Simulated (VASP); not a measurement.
# Ag3Pd13 (Fmmm) in VASP: single point with PBEsol

Aim: the single point of Ag3Pd13 with PBEsol.

Everything below comes from runs of VASP 6.6.1. Logs are shortened: lines on timing, memory, paths and dates and some standing lists are left out, and cuts for length are marked.

## 1. The cell of the first run

It takes space group Fmmm (No. 69, orthorhombic). The conventional cell has a = 7.858 Å, b = 11.113 Å, c = 11.113 Å, α = 90.00°, β = 90.00°, γ = 90.00°. Within 3.7 Å of Ag (site symmetry mm2) lie 1 Ag at 2.78 Å and 11 Pd at 2.78 Å. Within 3.7 Å of Ag (site symmetry mmm) lie 2 Ag at 2.78 Å and 10 Pd at 2.78 Å. Within 3.7 Å of Pd (site symmetry 1) lie 3 Ag at 2.78 Å and 9 Pd at 2.78 Å. Within 3.7 Å of Pd (site symmetry m2m) lie 1 Ag at 2.78 Å and 11 Pd at 2.78 Å. Pd (site symmetry mmm) has 2 Ag at 2.78 Å and 10 Pd at 2.78 Å within 3.7 Å. Pd (site symmetry 2/m) has 2 Ag at 2.78 Å and 10 Pd at 2.78 Å within 3.7 Å.

## 2. Single point, PBEsol

INCAR

```
SYSTEM = Ag3Pd13
PREC = Accurate
ENCUT = 500
EDIFF = 1E-6
ISMEAR = 0
SIGMA = 0.1
LREAL = .FALSE.
LASPH = .TRUE.
NELM = 120
ALGO = Normal
ISIF = 2
LWAVE = .FALSE.
LCHARG = .TRUE.
GGA = PS
LELF = .TRUE.
LVHAR = .TRUE.
NBANDS = 96
GGA_COMPAT = .FALSE.
```

KPOINTS

```
Automatic mesh
0
G
  4 4 4
  0 0 0
```

POSCAR

```
Ag3Pd13
1.0
   -3.9290937500     -3.9290937500      3.9290937500
    3.9290937500      3.9290937500      3.9290937500
   -3.9290937500      3.9290937500     -3.9290937500
Ag Pd
3 13
Direct
    0.0000000000      0.0000000000      0.0000000000
    0.2500000000      0.0000000000      0.7500000000
    0.5000000000      0.0000000000      0.5000000000
    0.0000000000      0.2500000000      0.7500000000
    0.2500000000      0.2500000000      0.5000000000
    0.0000000000      0.5000000000      0.5000000000
    0.7500000000      0.0000000000      0.2500000000
    0.5000000000      0.2500000000      0.2500000000
    0.2500000000      0.5000000000      0.2500000000
    0.0000000000      0.7500000000      0.2500000000
    0.7500000000      0.2500000000      0.0000000000
    0.5000000000      0.5000000000      0.0000000000
    0.2500000000      0.7500000000      0.0000000000
    0.7500000000      0.5000000000      0.7500000000
    0.5000000000      0.7500000000      0.7500000000
    0.7500000000      0.7500000000      0.5000000000
```

Potentials or basis: VASP PAW PBE potentials, release 64 (Ag, Pd).

The run is started by

```sh
cat potpaw_PBE.64/Ag/POTCAR potpaw_PBE.64/Pd/POTCAR > POTCAR
mpirun -np 1 vasp_std > vasp.out
```

OUTCAR:

```text
SYSTEM = Ag3Pd13
   PREC = Accurate
   ENCUT = 500
   EDIFF = 1E-6
   ISMEAR = 0
   LREAL = .FALSE.
   LASPH = .TRUE.
   NELM = 120
   ISIF = 2
   GGA = PS

 ion  position               nearest neighbor table
   1  0.000  0.000  0.000-   2 2.78   4 2.78   5 2.78   7 2.78   8 2.78   9 2.78  10 2.78  11 2.78
                            13 2.78  16 2.78  14 2.78  15 2.78
   2  0.250  0.000  0.750-   1 2.78   3 2.78   4 2.78   5 2.78   8 2.78  11 2.78  12 2.78  13 2.78
                            15 2.78  10 2.78   6 2.78  16 2.78
   3  0.500  0.000  0.500-   2 2.78   4 2.78   5 2.78   7 2.78   8 2.78  11 2.78  14 2.78  15 2.78
                            16 2.78  13 2.78   9 2.78  10 2.78
   4  0.000  0.250  0.750-   1 2.78   2 2.78   5 2.78   6 2.78   9 2.78  11 2.78  12 2.78  13 2.78
                            14 2.78   7 2.78  16 2.78   3 2.78
   5  0.250  0.250  0.500-   2 2.78   3 2.78   4 2.78   6 2.78   8 2.78   9 2.78  12 2.78  14 2.78
                            15 2.78   1 2.78  10 2.78   7 2.78
   6  0.000  0.500  0.500-   2 2.78   4 2.78   5 2.78   9 2.78  10 2.78  13 2.78  14 2.78  15 2.78
                            16 2.78  11 2.78   7 2.78   8 2.78
   7  0.750  0.000  0.250-   1 2.78   3 2.78   4 2.78   5 2.78   6 2.78   8 2.78  10 2.78  11 2.78
                            16 2.78  15 2.78  12 2.78  13 2.78
   8  0.500  0.250  0.250-   3 2.78   5 2.78   6 2.78   7 2.78   9 2.78  11 2.78  12 2.78  14 2.78
                            16 2.78   2 2.78  13 2.78   1 2.78
   9  0.250  0.500  0.250-   3 2.78   5 2.78   6 2.78   8 2.78  10 2.78  12 2.78  13 2.78  15 2.78
                            16 2.78   4 2.78   1 2.78  11 2.78
  10  0.000  0.750  0.250-   1 2.78   2 2.78   3 2.78   5 2.78   6 2.78   7 2.78   9 2.78  13 2.78
                            16 2.78  14 2.78  11 2.78  12 2.78
  11  0.750  0.250  0.000-   1 2.78   4 2.78   6 2.78   7 2.78   8 2.78   9 2.78  10 2.78  12 2.78
                            14 2.78   3 2.78  15 2.78   2 2.78
  12  0.500  0.500  0.000-   7 2.78   8 2.78   9 2.78  10 2.78  11 2.78  13 2.78  14 2.78  15 2.78
                            16 2.78   5 2.78   2 2.78   4 2.78
  13  0.250  0.750  0.000-   1 2.78   2 2.78   3 2.78   7 2.78   8 2.78   9 2.78  10 2.78  12 2.78
                            15 2.78   6 2.78   4 2.78  14 2.78
  14  0.750  0.500  0.750-   1 2.78   4 2.78   6 2.78  10 2.78  11 2.78  12 2.78  13 2.78  15 2.78
                            16 2.78   8 2.78   3 2.78   5 2.78
  15  0.500  0.750  0.750-   1 2.78   2 2.78   3 2.78   7 2.78  11 2.78  12 2.78  13 2.78  14 2.78
                            16 2.78   9 2.78   5 2.78   6 2.78
  16  0.750  0.750  0.500-   1 2.78   2 2.78   3 2.78   4 2.78   6 2.78   7 2.78  10 2.78  14 2.78
                            15 2.78  12 2.78   8 2.78   9 2.78

  LATTYP: Found a body centered cubic cell.
 ALAT       =     7.8581875000

  Lattice vectors:

 A1 = (  -3.9290937500,  -3.9290937500,   3.9290937500)
 A2 = (   3.9290937500,   3.9290937500,   3.9290937500)
 A3 = (  -3.9290937500,   3.9290937500,  -3.9290937500)

Analysis of symmetry for initial positions (statically):
=====================================================================
 Subroutine PRICEL returns:
 Original cell was already a primitive cell.

 Routine SETGRP: Setting up the symmetry group for a
 body centered cubic supercell.

 Subroutine GETGRP returns: Found  8 space group operations
 (whereof  4 operations were pure point group operations)
 out of a pool of 48 trial point group operations.

The static configuration has the point symmetry C_2v.
 The point group associated with its full space group is D_2h.

Analysis of symmetry for dynamics (positions and initial velocities):
=====================================================================
 Subroutine PRICEL returns:
 Original cell was already a primitive cell.

 Routine SETGRP: Setting up the symmetry group for a
 body centered cubic supercell.

 Subroutine GETGRP returns: Found  8 space group operations
 (whereof  4 operations were pure point group operations)
 out of a pool of 48 trial point group operations.

The dynamic configuration has the point symmetry C_2v.
 The point group associated with its full space group is D_2h.

 Subroutine INISYM returns: Found  8 space group operations
 (whereof  4 operations are pure point group operations),
 and found     1 'primitive' translations

----------------------------------------------------------------------------------------

                                     Primitive cell

  volume of cell :     242.6259

  direct lattice vectors                    reciprocal lattice vectors
[... 54 lines left out ...]
  Cartesian coordinates                     Fractional coordinates (reciprocal lattice)
    -0.031813952  0.000000000  0.031813952     0.250000000  0.000000000  0.000000000
     0.000000000  0.031813952  0.031813952     0.000000000  0.250000000  0.000000000
    -0.031813952  0.031813952  0.000000000     0.000000000  0.000000000  0.250000000

  Length of vectors
     0.044991722  0.044991722  0.044991722

  Shift w.r.t. Gamma in fractional coordinates (k-lattice)
     0.000000000  0.000000000  0.000000000

 Subroutine IBZKPT returns following result:
 ===========================================

 Found     18 irreducible k-points:

 Following reciprocal coordinates:
            Coordinates               Weight
  0.000000  0.000000  0.000000      1.000000
  0.250000  0.000000  0.000000      8.000000
  0.000000  0.250000  0.000000      2.000000
  0.250000  0.000000 -0.250000      2.000000
  0.500000  0.000000  0.000000      4.000000
  0.000000  0.500000  0.000000      1.000000
[... 10 lines left out ...]
  0.250000  0.500000 -0.250000      2.000000
  0.500000  0.500000  0.500000      1.000000
   k-points           NKPTS =     18   k-points in BZ     NKDIM =     18   number of bands    NBANDS=     96
   number of dos      NEDOS =    301   number of ions     NIONS =     16
   total plane-waves  NPLWV = 125000
   dimension x,y,z NGX =    50 NGY =   50 NGZ =   50
   dimension x,y,z NGXF=   100 NGYF=  100 NGZF=  100
   ions per type =               3  13
   NGX,Y,Z   is equivalent  to a cutoff of  12.21, 12.21, 12.21 a.u.
   NGXF,Y,Z  is equivalent  to a cutoff of  24.43, 24.43, 24.43 a.u.
 SYSTEM =  Ag3Pd13
   PREC   = accura    normal or accurate (medium, high low for compatibility)
   ISTART =      0    job   : 0-new  1-cont  2-samecut
   ICHARG =      2    charge: 1-file 2-atom 10-const
   ISPIN  =      1    spin polarized calculation?
   LNONCOLLINEAR =      F non collinear calculations
   LSORBIT =      F    spin-orbit coupling
   LASPH  =      T    aspherical Exc in radial PAW
   ENCUT  =  500.0 eV  36.75 Ry    6.06 a.u.  12.41 12.41 12.41*2*pi/ulx,y,z
   NELM   =    120;   NELMIN=  2; NELMDL= -5     # of ELM steps
   EDIFF  = 0.1E-05   stopping-criterion for ELM
   LREAL  =      F    real-space projection
   EDIFFG = 0.1E-04   stopping-criterion for IOM
   NSW    =      0    number of steps for IOM
   IBRION =     -1    ionic relax: 0-MD 1-quasi-New 2-CG
   NFREE  =      0    steps in history (QN), initial steepest desc. (CG)
   ISIF   =      2    stress and relaxation
   ISYM   =      2    0-nonsym 1-usesym 2-fastsym
   POTIM  = 0.5000    time-step for ionic-motion
   TEBEG  =    0.0;   TEEND  =   0.0 temperature during run
   PSTRESS=    0.0 pullay stress
   NELECT =     163.0000    total number of electrons
   NUPDOWN=      -1.0000    fix difference up-down
   EMIN   =  10.00;   EMAX   =-10.00  energy-range for DOS
   EFERMI =   0.00;   METHOD = LEGACY
   ISMEAR =     0;   SIGMA  =   0.10  broadening in eV -4-tet -1-fermi 0-gaus
   EFERMI_NEDOS =   21; number of points for ismear=-14 and -15
   IALGO  =     38    algorithm
   IMIX   =      4    mixing-type and parameters
     AMIX     =   0.40;   BMIX     =  1.00
     AMIX_MAG =   1.60;   BMIX_MAG =  1.00
  volume/ion in A,a.u.               =      15.16       102.33
  Fermi-wavevector in a.u.,A,eV,Ry     =   1.433810  2.709508 27.971013  2.055811
  Thomas-Fermi vector in A             =   2.553287
   LORBIT       =      0    0 simple, 1 ext, 2 COOP (PROOUT), +10 PAW based schemes
   GGA     = PS    functional components
   LHFCALC =     F    Hartree Fock is set to
   AEXX    =    0.0000 exact exchange contribution
   IVDW    =     0    specifies the selected vdW correction
   LEPSILON=     F    determine dielectric tensor
   LRPA    =     F    only Hartree local field effects (RPA)
 non-spin polarized calculation
 Gauss-broadening in eV      SIGMA  =   0.10
  energy-cutoff  :      500.00
  volume of cell :      242.63
 maximum number of plane-waves:      6200
 NGX is ok and might be reduce to    50

 number of electron     163.0000087 magnetization

 Free energy of the ion-electron system (eV)
  ---------------------------------------------------
  ext. energy  EPLUGINS =         0.00000000
  ---------------------------------------------------
  free energy    TOTEN  =       -87.38180772 eV

  energy without entropy =      -87.23241867  energy(sigma->0) =      -87.30711319

 E-fermi :   9.1231     XC(G=0): -13.1840

 val. band max:        9.1193019011   @ k =   0.5000   0.0000   0.0000
 cond. band min:       9.1253358529   @ k =   0.5000   0.2500   0.5000
 fundamental gap:      0.0060339519
 Fermi energy:         9.1231458233

 k-point     1 :       0.0000    0.0000    0.0000
  band No.  band energies     occupation
      1       1.9486      2.00000
      2       3.5067      2.00000
      3       3.5873      2.00000
      4       3.7540      2.00000
      5       3.7873      2.00000
      6       3.7897      2.00000
[... 1717 lines left out ...]
     92      15.8450      0.00000
     93      15.8952      0.00000
 [bands above 93 left out]

------------------------ aborting loop because EDIFF is reached ----------------------------------------

  FORCE on cell =-STRESS in cart. coord.  units (eV):
  Direction    XX          YY          ZZ          XY          YZ          ZX
  --------------------------------------------------------------------------------------
  -------------------------------------------------------------------------------------
  Total       -4.0500679     -4.9914756     -4.9914756      0.0000000      0.0500114     -0.0000000
  in kB      -26.7445766    -32.9611513    -32.9611513      0.0000000      0.3302496     -0.0000000
  external PRESSURE =     -30.8889597 kB  Pullay stress =       0.0000000 kB

 VOLUME and BASIS-vectors are now :
 -----------------------------------------------------------------------------
  energy-cutoff  :      500.00
  volume of cell :      242.63
      direct lattice vectors                 reciprocal lattice vectors
    -3.929093750 -3.929093750  3.929093750    -0.127255808  0.000000000  0.127255808
     3.929093750  3.929093750  3.929093750     0.000000000  0.127255808  0.127255808
    -3.929093750  3.929093750 -3.929093750    -0.127255808  0.127255808  0.000000000

 POSITION                                       TOTAL-FORCE (eV/Angst)
 -----------------------------------------------------------------------------------
      0.00000      0.00000      0.00000         0.000000      0.063836     -0.063836
     -3.92909      1.96455     -1.96455        -0.000000     -0.000000     -0.000000
     -3.92909      0.00000      0.00000         0.000000     -0.063836      0.063836
     -1.96455      3.92909     -1.96455         0.149438      0.134326      0.267734
     -1.96455      1.96455      0.00000         0.149438      0.267734      0.134326
      0.00000      3.92909      0.00000         0.000000     -0.104219     -0.104219
[... 8 lines left out ...]
     -1.96455      3.92909      1.96455        -0.149438     -0.134326     -0.267734
     -1.96455      1.96455      3.92909         0.149438     -0.267734     -0.134326
 -----------------------------------------------------------------------------------
    total drift:                               -0.000000     -0.000000      0.000000

  FREE ENERGIE OF THE ION-ELECTRON SYSTEM (eV)
  ---------------------------------------------------
  free  energy   TOTEN  =       -87.3818077169 eV

  energy  without entropy=      -87.2324186684  energy(sigma->0) =      -87.30711319
```

It took 15 min on 1 thread of Oxide Virtual Turin-like, shared host; peak memory 0.48 GiB.

Results:

- Free energy: -87.3818 eV
- Pressure: -3.1 GPa
- Largest force: 0.335 eV/Å
- Band gap on the k mesh: zero (an odd number of electrons rules out a gap without spin polarisation)

Forces in eV/Å, atoms in the order of the input:
```
Ag   0.000  0.064 -0.064
Ag   0.000  0.000  0.000
Ag   0.000 -0.064  0.064
Pd   0.149  0.134  0.268
Pd   0.149  0.268  0.134
Pd   0.000 -0.104 -0.104
Pd   0.000  0.000  0.000
Pd  -0.149  0.134  0.268
Pd   0.000  0.000  0.000
Pd   0.149 -0.134 -0.268
Pd  -0.149  0.268  0.134
Pd   0.000  0.104  0.104
Pd  -0.149 -0.268 -0.134
Pd   0.000  0.000  0.000
Pd  -0.149 -0.134 -0.268
Pd   0.149 -0.268 -0.134
```

Caveat: the cell stands under tension; the PAW data sets were made with another functional, which shifts forces and pressure a little.
